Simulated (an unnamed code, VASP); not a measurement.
## One calculation of HfN, two programs

```xyz
2
Lattice="0.0000 2.2508 2.2508 2.2508 0.0000 2.2508 2.2508 2.2508 0.0000" Properties=species:S:1:pos:R:3 pbc="T T T"
Hf    0.0370   -0.0921    0.0125
N     2.2138    2.3428    2.2383
```

Change from the starting cell: all N atoms moved 0.2 Å in one direction.

Alike in both runs: task single point; functional PBEsol; k mesh 14 × 14 × 14; occupations gaussian, width 0.15 eV; no spin polarisation.

|  | VASP | unnamed code |
| --- | --- | --- |
| version | VASP 6.6.1 | unnamed code |
| potentials or method | VASP PAW PBE potentials, release 64 (Hf_pv, N) | scalar-relativistic, plane waves, PAW |
| plane-wave cutoff (eV) | 600 | 420 |
| valence electrons in the cell | 15 | 31 |

VASP gave:

| Property | Result |
| --- | --- |
| gap on the k mesh at the Fermi level (eV) | none |
| pressure (GPa) | 3.4 |
| traceless stress, the component that is largest in VASP (GPa) | 8.52 |
| rms of the force components (eV/Å) | 1.421 |

What did the unnamed code give for the same quantities?

gap on the k mesh at the Fermi level (eV): none; pressure (GPa): 5.5; traceless stress, the component that is largest in VASP (GPa): 8.49; rms of the force components (eV/Å): 1.407.

VASP's potentials were made for PBE, not for PBEsol. Atom by atom the forces differ by 0.014 eV/Å (rms over components). A gap of «none» marks a metal or a gap that the smearing closes. The functional is the same, so the differences come from potentials, cutoffs and numerics. VASP's potentials hold 15 valence electrons a cell and the unnamed code's 31, so a difference there can come from the potentials and not from the codes.

Spin-orbit coupling is off throughout.

Run times:

|  | VASP | unnamed code |
| --- | --- | --- |
| wall time | not given | 86 s |
| run on | 1 core | 1 thread |
| processor | virtual AMD Turin | Arm Neoverse V1 |
| launch command | `mpirun -np 1 vasp_std > vasp.out` | `dft run input.yaml --threads 1 --pin off --max-ram 2560MiB --backend cpu --events-out ev --progress --plain --runs-dir out` |

Each run was timed once on a shared host, so it is rough. A time includes anything else that the run computed. The unnamed code was a development build.
